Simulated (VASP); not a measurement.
Write the native input for VASP 6.6.1 that does the following.

```
Task                   : single point
Functional             : PBE
Potentials or basis    : VASP PAW PBE potentials, release 64 (Si, Cs_sv, Te)
Cutoff                 : 500 eV
k mesh                 : 3 × 3 × 3
Occupations            : fermi-dirac, width 0.1 eV
Spin                   : no spin polarisation
Dipole correction      : no
Further INCAR settings : ALGO = Normal; EDIFF = 1e-06; NBANDS = 39
```

The structure of Cs2SiTe6 lies in POSCAR:

```
Cs2SiTe6
1.0
    0.0000000000      5.4923290000      5.4923290000
    5.4923290000      0.0000000000      5.4923290000
    5.4923290000      5.4923290000      0.0000000000
Si Cs Te
1 2 6
Direct
    0.0000000000      0.0000000000      0.0000000000
    0.2500000000      0.2500000000      0.2500000000
    0.7500000000      0.7500000000      0.7500000000
    0.7900000000      0.2100000000      0.2100000000
    0.2100000000      0.7900000000      0.2100000000
    0.2100000000      0.7900000000      0.7900000000
    0.7900000000      0.2100000000      0.7900000000
    0.2100000000      0.2100000000      0.7900000000
    0.7900000000      0.7900000000      0.2100000000
```

The input as run:

INCAR

```
SYSTEM = Cs2SiTe6
PREC = Accurate
ENCUT = 500
EDIFF = 1E-6
ISMEAR = -1
SIGMA = 0.1
LREAL = .FALSE.
LASPH = .TRUE.
NELM = 120
ALGO = Normal
ISIF = 2
LWAVE = .FALSE.
LCHARG = .FALSE.
GGA = PE
NBANDS = 39
GGA_COMPAT = .FALSE.
```

KPOINTS

```
regular mesh
0
G
  3 3 3
  0 0 0
```

Potentials or basis: VASP PAW PBE potentials, release 64 (Si, Cs_sv, Te).

The run is started by

```bash
$ cat potpaw_PBE.64/Si/POTCAR potpaw_PBE.64/Cs_sv/POTCAR potpaw_PBE.64/Te/POTCAR > POTCAR
$ mpirun -np 1 vasp_std > vasp.out
```

It gave:

- Pressure: 11.5 GPa
- Largest force: 4.233 eV/Å
- Band gap on the k mesh: 0.39 eV (least direct gap 0.47 eV)

Caveat: the cell stands under pressure; spin-orbit coupling is left out, which moves the levels of the heavy elements; an odd mesh through Γ misses points on the zone boundary, where band edges can lie; forces of over 1 eV/Å act on the atoms, so gaps and moduli don't describe the material at rest.

It took 110 s on 1 thread of Intel(R) Xeon(R) Processor (Emerald Rapids), on a shared host, peak memory 0.5 GiB.
